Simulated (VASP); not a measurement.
# Mn (Pm-3m) in VASP: notebook

Runs on Mn. Level: PBE. Tasks: single point.

Everything below comes from runs of VASP 6.6.1. Logs are shortened: lines on timing, memory, paths and dates and some standing lists are left out, and cuts for length are marked.

### Step 1. The cell of the first run

It takes space group Pm-3m (No. 221, cubic). The conventional cell has a = 2.285 Å, b = 2.285 Å, c = 2.285 Å, α = 90.00°, β = 90.00°, γ = 90.00°. Within 3.0 Å of Mn (site symmetry m-3m) lie 6 Mn at 2.28 Å.

This isn't the form of Mn at room conditions, which is a 58-atom cubic cell.

### Step 2. Single point, PBE, non-collinear spin, zero start, spin-orbit coupling

Input file INCAR:

```
SYSTEM = Mn
PREC = Accurate ; ENCUT = 500
EDIFF = 1E-6 ; ISMEAR = -1
SIGMA = 0.1 ; LREAL = .False.
LASPH = .True. ; NELM = 200
ALGO = Normal ; ISIF = 2
LWAVE = .False. ; LCHARG = .False.
LNONCOLLINEAR = .True. ; MAGMOM = 0 0 0
LORBIT = 11 ; LSORBIT = .True.
GGA_COMPAT = .False. ; LORBMOM = .True.
LMAXMIX = 4 ; GGA = PE
NBANDS = 24
```

Input file KPOINTS:

```
regular mesh
0
Gamma
  14 14 14
  0 0 0
```

Input file POSCAR:

```
Mn
1.0
    2.2846319817      0.0000000000      0.0000000000
    0.0000000000      2.2846319817      0.0000000000
    0.0000000000      0.0000000000      2.2846319817
Mn
1
Direct
    0.0000000000      0.0000000000      0.0000000000
```

Potentials or basis: VASP PAW PBE potentials, release 64 (Mn_pv).

Command:

```sh
cat potpaw_PBE.64/Mn_pv/POTCAR > POTCAR
mpirun -np 1 vasp_ncl > vasp.out
```

OUTCAR:

```text
SYSTEM = Mn
   PREC = Accurate
   ENCUT = 500
   EDIFF = 1E-6
   ISMEAR = -1
   LREAL = .False.
   LASPH = .True.
   NELM = 200
   ISIF = 2
   LNONCOLLINEAR = .True.
   LORBIT = 11
   LSORBIT = .True.
   GGA = PE

 ion  position               nearest neighbor table
   1  0.000  0.000  0.000-

  LATTYP: Found a simple cubic cell.
 ALAT       =     2.2846319817

  Lattice vectors:

 A1 = (   2.2846319817,   0.0000000000,   0.0000000000)
 A2 = (   0.0000000000,   2.2846319817,   0.0000000000)
 A3 = (   0.0000000000,   0.0000000000,   2.2846319817)

Analysis of symmetry for initial positions (statically):
=====================================================================
 Subroutine PRICEL returns:
 Original cell was already a primitive cell.

 Routine SETGRP: Setting up the symmetry group for a
 simple cubic supercell.

 Subroutine GETGRP returns: Found 48 space group operations
 (whereof 48 operations were pure point group operations)
 out of a pool of 48 trial point group operations.

The static configuration has the point symmetry O_h .

Analysis of symmetry for dynamics (positions and initial velocities):
=====================================================================
 Subroutine PRICEL returns:
 Original cell was already a primitive cell.

 Routine SETGRP: Setting up the symmetry group for a
 simple cubic supercell.

 Subroutine GETGRP returns: Found 48 space group operations
 (whereof 48 operations were pure point group operations)
 out of a pool of 48 trial point group operations.

The dynamic configuration has the point symmetry O_h .

Analysis of structural, dynamic, and magnetic symmetry:
=====================================================================
 Subroutine PRICEL returns:
 Original cell was already a primitive cell.

 Routine SETGRP: Setting up the symmetry group for a
 simple cubic supercell.

 Subroutine GETGRP returns: Found 48 space group operations
 (whereof 48 operations were pure point group operations)
 out of a pool of 48 trial point group operations.

The overall configuration has the point symmetry O_h .

 Subroutine INISYM returns: Found 48 space group operations
 (whereof 48 operations are pure point group operations),
 and found     1 'primitive' translations

----------------------------------------------------------------------------------------

                                     Primitive cell

  volume of cell :      11.9247

  direct lattice vectors                    reciprocal lattice vectors
     2.284631982  0.000000000  0.000000000     0.437707258  0.000000000  0.000000000
     0.000000000  2.284631982  0.000000000     0.000000000  0.437707258  0.000000000
     0.000000000  0.000000000  2.284631982     0.000000000  0.000000000  0.437707258

  length of vectors
     2.284631982  2.284631982  2.284631982     0.437707258  0.437707258  0.437707258

  position of ions in fractional coordinates (direct lattice)
     0.000000000  0.000000000  0.000000000

  ion indices of the primitive-cell ions
   primitive index   ion index
                 1           1

----------------------------------------------------------------------------------------

 KPOINTS: regular mesh

Automatic generation of k-mesh.
 Grid dimensions read from file:
 generate k-points for:   14   14   14

 Generating k-lattice:

  Cartesian coordinates                     Fractional coordinates (reciprocal lattice)
     0.031264804  0.000000000  0.000000000     0.071428571  0.000000000  0.000000000
     0.000000000  0.031264804  0.000000000     0.000000000  0.071428571  0.000000000
     0.000000000  0.000000000  0.031264804     0.000000000  0.000000000  0.071428571

  Length of vectors
     0.031264804  0.031264804  0.031264804

  Shift w.r.t. Gamma in fractional coordinates (k-lattice)
[... 41 lines left out ...]
   NGXF,Y,Z  is equivalent  to a cutoff of  26.20, 26.20, 26.20 a.u.
 SYSTEM =  Mn
   PREC   = accura    normal or accurate (medium, high low for compatibility)
   ISTART =      0    job   : 0-new  1-cont  2-samecut
   ICHARG =      2    charge: 1-file 2-atom 10-const
   ISPIN  =      1    spin polarized calculation?
   LNONCOLLINEAR =      T non collinear calculations
   LSORBIT =      T    spin-orbit coupling
   LASPH  =      T    aspherical Exc in radial PAW
   ENCUT  =  500.0 eV  36.75 Ry    6.06 a.u.   4.17  4.17  4.17*2*pi/ulx,y,z
   NELM   =    200;   NELMIN=  2; NELMDL= -5     # of ELM steps
   EDIFF  = 0.1E-05   stopping-criterion for ELM
   LREAL  =      F    real-space projection
   EDIFFG = 0.1E-04   stopping-criterion for IOM
   NSW    =      0    number of steps for IOM
   IBRION =     -1    ionic relax: 0-MD 1-quasi-New 2-CG
   NFREE  =      0    steps in history (QN), initial steepest desc. (CG)
   ISIF   =      2    stress and relaxation
   ISYM   =      2    0-nonsym 1-usesym 2-fastsym
   POTIM  = 0.5000    time-step for ionic-motion
   TEBEG  =    0.0;   TEEND  =   0.0 temperature during run
   PSTRESS=    0.0 pullay stress
   NELECT =      13.0000    total number of electrons
   NUPDOWN=      -1.0000    fix difference up-down
   EMIN   =  10.00;   EMAX   =-10.00  energy-range for DOS
   EFERMI =   0.00;   METHOD = LEGACY
   ISMEAR =    -1;   SIGMA  =   0.10  broadening in eV -4-tet -1-fermi 0-gaus
   EFERMI_NEDOS =   21; number of points for ismear=-14 and -15
   IALGO  =     38    algorithm
   IMIX   =      4    mixing-type and parameters
     AMIX     =   0.40;   BMIX     =  1.00
     AMIX_MAG =   1.60;   BMIX_MAG =  1.00
  volume/ion in A,a.u.               =      11.92        80.47
  Fermi-wavevector in a.u.,A,eV,Ry     =   1.684896  3.183991 38.625221  2.838874
  Thomas-Fermi vector in A             =   2.767836
   LORBIT       =     11    0 simple, 1 ext, 2 COOP (PROOUT), +10 PAW based schemes
   GGA     = PE    functional components
   LHFCALC =     F    Hartree Fock is set to
   AEXX    =    0.0000 exact exchange contribution
   IVDW    =     0    specifies the selected vdW correction
   LEPSILON=     F    determine dielectric tensor
   LRPA    =     F    only Hartree local field effects (RPA)
  energy-cutoff  :      500.00
  volume of cell :       11.92
 maximum number of plane-waves:       640
 NGX is ok and might be reduce to    18

 number of electron      13.0000021 magnetization       0.0000000      0.0000000      0.0000000

 number of electron      13.0000022 magnetization      -0.0000000     -0.0000000      0.0000000

 number of electron      13.0000022 magnetization       0.0000000      0.0000000     -0.0000000

 Free energy of the ion-electron system (eV)
  ---------------------------------------------------
  ext. energy  EPLUGINS =         0.00000000
  ---------------------------------------------------
  free energy    TOTEN  =        -8.10424435 eV

  energy without entropy =       -8.04464649  energy(sigma->0) =       -8.07444542

 E-fermi :   9.4360     XC(G=0): -13.2765

 val. band max:        9.4317014581   @ k =   0.3571   0.2857   0.0714
 cond. band min:       9.4380550021   @ k =   0.4286   0.4286   0.0714
 fundamental gap:      0.0063535440
 Fermi energy:         9.4359629053

 k-point     1 :       0.0000    0.0000    0.0000
  band No.  band energies     occupation
      1     -39.1325      1.00000
      2     -39.1325      1.00000
      3     -37.8617      1.00000
      4     -37.8617      1.00000
      5     -37.8617      1.00000
      6     -37.8617      1.00000
[... 637 lines left out ...]
     23      33.5241      0.00000
     24      33.5241      0.00000

 [... further k-points ...]
[... 5 lines left out ...]
  --------------------------------------------------------------------------------------
  -------------------------------------------------------------------------------------
  Total        0.0087356      0.0087356      0.0087356      0.0000000      0.0000000     -0.0000000
  in kB        1.1736876      1.1736876      1.1736876      0.0000000      0.0000000     -0.0000000
  external PRESSURE =       1.1736876 kB  Pullay stress =       0.0000000 kB

 VOLUME and BASIS-vectors are now :
 -----------------------------------------------------------------------------
  energy-cutoff  :      500.00
  volume of cell :       11.92
      direct lattice vectors                 reciprocal lattice vectors
     2.284631982  0.000000000  0.000000000     0.437707258  0.000000000  0.000000000
     0.000000000  2.284631982  0.000000000     0.000000000  0.437707258  0.000000000
     0.000000000  0.000000000  2.284631982     0.000000000  0.000000000  0.437707258

 POSITION                                       TOTAL-FORCE (eV/Angst)
 -----------------------------------------------------------------------------------
      0.00000      0.00000      0.00000         0.000000      0.000000      0.000000
 -----------------------------------------------------------------------------------
    total drift:                                0.000000      0.000000      0.000000

  FREE ENERGIE OF THE ION-ELECTRON SYSTEM (eV)
  ---------------------------------------------------
  free  energy   TOTEN  =        -8.1042443495 eV

  energy  without entropy=       -8.0446464916  energy(sigma->0) =       -8.07444542

 orbital moment (x)

 # of ion     p       d       tot
 ----------------------------------------
  1         0.000   0.000   0.000
 ----------------------------------------
            0.000   0.000   0.000

 orbital moment (y)

 # of ion     p       d       tot
 ----------------------------------------
  1         0.000  -0.000  -0.000
 ----------------------------------------
            0.000  -0.000  -0.000

 orbital moment (z)

 # of ion     p       d       tot
 ----------------------------------------
  1         0.000   0.000   0.000
 ----------------------------------------
            0.000   0.000   0.000

 Spin-Orbit-Coupling matrix elements

 Ion:    1  E_soc:     -0.0295925
 l=   1
     0.0000000    -0.0036491    -0.0036491
    -0.0036491     0.0000000    -0.0036491
    -0.0036491    -0.0036491     0.0000000
 l=   2
     0.0000000    -0.0002206     0.0000000    -0.0002206    -0.0010624
    -0.0002206     0.0000000    -0.0007968    -0.0002206    -0.0002656
     0.0000000    -0.0007968     0.0000000    -0.0007968     0.0000000
    -0.0002206    -0.0002206    -0.0007968     0.0000000    -0.0002656
    -0.0010624    -0.0002656     0.0000000    -0.0002656     0.0000000
 l=   3
     0.0000000     0.0000000     0.0000000     0.0000000     0.0000000     0.0000000     0.0000000
     0.0000000     0.0000000     0.0000000     0.0000000     0.0000000     0.0000000     0.0000000
     0.0000000     0.0000000     0.0000000     0.0000000     0.0000000     0.0000000     0.0000000
     0.0000000     0.0000000     0.0000000     0.0000000     0.0000000     0.0000000     0.0000000
     0.0000000     0.0000000     0.0000000     0.0000000     0.0000000     0.0000000     0.0000000
     0.0000000     0.0000000     0.0000000     0.0000000     0.0000000     0.0000000     0.0000000
     0.0000000     0.0000000     0.0000000     0.0000000     0.0000000     0.0000000     0.0000000

 total charge

# of ion       s       p       d       tot
------------------------------------------
    1        0.421   6.311   5.266  11.998

 magnetization (x)

# of ion       s       p       d       tot
------------------------------------------
    1       -0.000  -0.000  -0.000  -0.000

 magnetization (y)

# of ion       s       p       d       tot
------------------------------------------
    1       -0.000  -0.000  -0.000  -0.000

 magnetization (z)

# of ion       s       p       d       tot
------------------------------------------
    1        0.000   0.000   0.000   0.000
```

It took 54 s on 1 thread of Intel Xeon (Emerald Rapids), shared host; peak memory 0.17 GiB.

Results:

```
Free energy                                           : -8.1042 eV
Pressure                                              : 0.1 GPa
Net moment                                            : 0.00 μB per cell
Valence electrons inside the program's atomic spheres : Mn 12.00
```

Moments on the atoms (μB; x, y, z):
```
Mn  0.00 0.00 0.00
```

### Step 3. Single point, PBE (12.40 Å³/atom)

This run uses another cell than the first one, of 12.40 Å³/atom.

Input file INCAR:

```
SYSTEM = Mn
  ALGO = Normal
  EDIFF = 1E-6
  ENCUT = 500
  GGA = PE
  GGA_COMPAT = .False.
  ISIF = 2
  ISMEAR = -1
  LASPH = .True.
  LCHARG = .True.
  LELF = .True.
  LREAL = .False.
  LVHAR = .True.
  LWAVE = .False.
  NBANDS = 12
  NELM = 120
  PREC = Accurate
  SIGMA = 0.1
```

Input file KPOINTS:

```
k-points
0
Gamma
  22 22 22
  0 0 0
```

Input file POSCAR:

```
Mn
1.0
    2.3146963765      0.0000000000      0.0000000000
    0.0000000000      2.3146963765      0.0000000000
    0.0000000000      0.0000000000      2.3146963765
Mn
1
Direct
    0.0000000000      0.0000000000      0.0000000000
```

Potentials or basis: VASP PAW PBE potentials, release 64 (Mn_pv).

Command:

```sh
cat potpaw_PBE.64/Mn_pv/POTCAR > POTCAR
mpirun -np 1 vasp_std > vasp.out
```

OUTCAR:

```text
SYSTEM = Mn
   EDIFF = 1E-6
   ENCUT = 500
   GGA = PE
   ISIF = 2
   ISMEAR = -1
   LASPH = .True.
   LREAL = .False.
   NELM = 120
   PREC = Accurate

 ion  position               nearest neighbor table
   1  0.000  0.000  0.000-

  LATTYP: Found a simple cubic cell.
 ALAT       =     2.3146963765

  Lattice vectors:

 A1 = (   2.3146963765,   0.0000000000,   0.0000000000)
 A2 = (   0.0000000000,   2.3146963765,   0.0000000000)
 A3 = (   0.0000000000,   0.0000000000,   2.3146963765)

Analysis of symmetry for initial positions (statically):
=====================================================================
 Subroutine PRICEL returns:
 Original cell was already a primitive cell.

 Routine SETGRP: Setting up the symmetry group for a
 simple cubic supercell.

 Subroutine GETGRP returns: Found 48 space group operations
 (whereof 48 operations were pure point group operations)
 out of a pool of 48 trial point group operations.

The static configuration has the point symmetry O_h .

Analysis of symmetry for dynamics (positions and initial velocities):
=====================================================================
 Subroutine PRICEL returns:
 Original cell was already a primitive cell.

 Routine SETGRP: Setting up the symmetry group for a
 simple cubic supercell.

 Subroutine GETGRP returns: Found 48 space group operations
 (whereof 48 operations were pure point group operations)
 out of a pool of 48 trial point group operations.

The dynamic configuration has the point symmetry O_h .

 Subroutine INISYM returns: Found 48 space group operations
 (whereof 48 operations are pure point group operations),
 and found     1 'primitive' translations

----------------------------------------------------------------------------------------

                                     Primitive cell

  volume of cell :      12.4017

[... 105 lines left out ...]
     AMIX     =   0.40;   BMIX     =  1.00
     AMIX_MAG =   1.60;   BMIX_MAG =  1.00
  volume/ion in A,a.u.               =      12.40        83.69
  Fermi-wavevector in a.u.,A,eV,Ry     =   1.663011  3.142636 37.628371  2.765607
  Thomas-Fermi vector in A             =   2.749803
   LORBIT       =      0    0 simple, 1 ext, 2 COOP (PROOUT), +10 PAW based schemes
   GGA     = PE    functional components
   LHFCALC =     F    Hartree Fock is set to
   AEXX    =    0.0000 exact exchange contribution
   IVDW    =     0    specifies the selected vdW correction
   LEPSILON=     F    determine dielectric tensor
   LRPA    =     F    only Hartree local field effects (RPA)
 non-spin polarized calculation
  energy-cutoff  :      500.00
  volume of cell :       12.40
 maximum number of plane-waves:       323
 NGX is ok and might be reduce to    18

 number of electron      12.9999986 magnetization

 Free energy of the ion-electron system (eV)
  ---------------------------------------------------
  ext. energy  EPLUGINS =         0.00000000
  ---------------------------------------------------
  free energy    TOTEN  =        -8.07801169 eV

  energy without entropy =       -8.01533643  energy(sigma->0) =       -8.04667406

 E-fermi :   8.9288     XC(G=0): -13.0513

 val. band max:        8.9282259902   @ k =   0.4545   0.3182   0.0455
 cond. band min:       8.9300617363   @ k =   0.3636   0.3182   0.2727
 fundamental gap:      0.0018357461
 Fermi energy:         8.9288287573

 k-point     1 :       0.0000    0.0000    0.0000
  band No.  band energies     occupation
      1     -38.8087      2.00000
      2     -38.8087      2.00000
      3     -38.8087      2.00000
      4       1.1239      2.00000
      5       5.4492      2.00000
      6       5.4492      2.00000
      7      10.4845      0.00000
      8      10.4845      0.00000
      9      10.4845      0.00000
     10      28.7740      0.00000
     11      28.7740      0.00000
     12      28.7740      0.00000
[... 331 lines left out ...]
 k-point    24 :       0.0909    0.0909    0.0000
  band No.  band energies     occupation
      1     -38.8693      2.00000
      2     -38.8625      2.00000
      3     -38.7982      2.00000
      4       1.6408      2.00000
      5       5.6080      2.00000
      6       5.7293      2.00000
      7      10.1737      0.00001
      8      10.3177      0.00000
      9      10.3728      0.00000
     10      26.5401      0.00000
     11      26.9519      0.00000
     12      29.5420      0.00000

 [... further k-points ...]
[... 5 lines left out ...]
  --------------------------------------------------------------------------------------
  -------------------------------------------------------------------------------------
  Total       -0.5934927     -0.5934927     -0.5934927      0.0000000     -0.0000000      0.0000000
  in kB      -76.6732449    -76.6732449    -76.6732449      0.0000000     -0.0000000      0.0000000
  external PRESSURE =     -76.6732449 kB  Pullay stress =       0.0000000 kB

 VOLUME and BASIS-vectors are now :
 -----------------------------------------------------------------------------
  energy-cutoff  :      500.00
  volume of cell :       12.40
      direct lattice vectors                 reciprocal lattice vectors
     2.314696377  0.000000000  0.000000000     0.432022105  0.000000000  0.000000000
     0.000000000  2.314696377  0.000000000     0.000000000  0.432022105  0.000000000
     0.000000000  0.000000000  2.314696377     0.000000000  0.000000000  0.432022105

 POSITION                                       TOTAL-FORCE (eV/Angst)
 -----------------------------------------------------------------------------------
      0.00000      0.00000      0.00000         0.000000      0.000000      0.000000
 -----------------------------------------------------------------------------------
    total drift:                               -0.000000      0.000000      0.000000

  FREE ENERGIE OF THE ION-ELECTRON SYSTEM (eV)
  ---------------------------------------------------
  free  energy   TOTEN  =        -8.0780116928 eV

  energy  without entropy=       -8.0153364307  energy(sigma->0) =       -8.04667406
```

Run time: 56 s. Hardware: 1 thread of Intel Xeon 8481C, shared host; peak memory 0.16 GiB.

What came out:

- Free energy: -8.0780 eV
- Pressure: -7.7 GPa
- Band gap on the k mesh: zero (an odd number of electrons rules out a gap without spin polarisation)

Levels at points of the mesh, in eV from the Fermi level:
| k point | band 4 | band 5 | band 6 | band 7 | band 8 | band 9 |
| --- | --- | --- | --- | --- | --- | --- |
| (0.00, 0.00, 0.00) | -7.80 | -3.48 | -3.48 | 1.56 | 1.56 | 1.56 |
| (0.50, 0.00, 0.00) | -3.52 | -2.80 | -1.00 | -0.15 | -0.15 | 1.71 |
| (0.50, 0.50, 0.00) | -4.63 | -2.17 | 0.21 | 0.21 | 2.70 | 5.85 |
| (0.50, 0.50, 0.50) | -3.18 | -3.18 | -3.18 | 2.79 | 2.79 | 11.91 |

Caveat: the cell stands under tension; the run has no spin polarisation. Spin polarisation is off, so any magnetic state and its effect on volume and gap are missing.
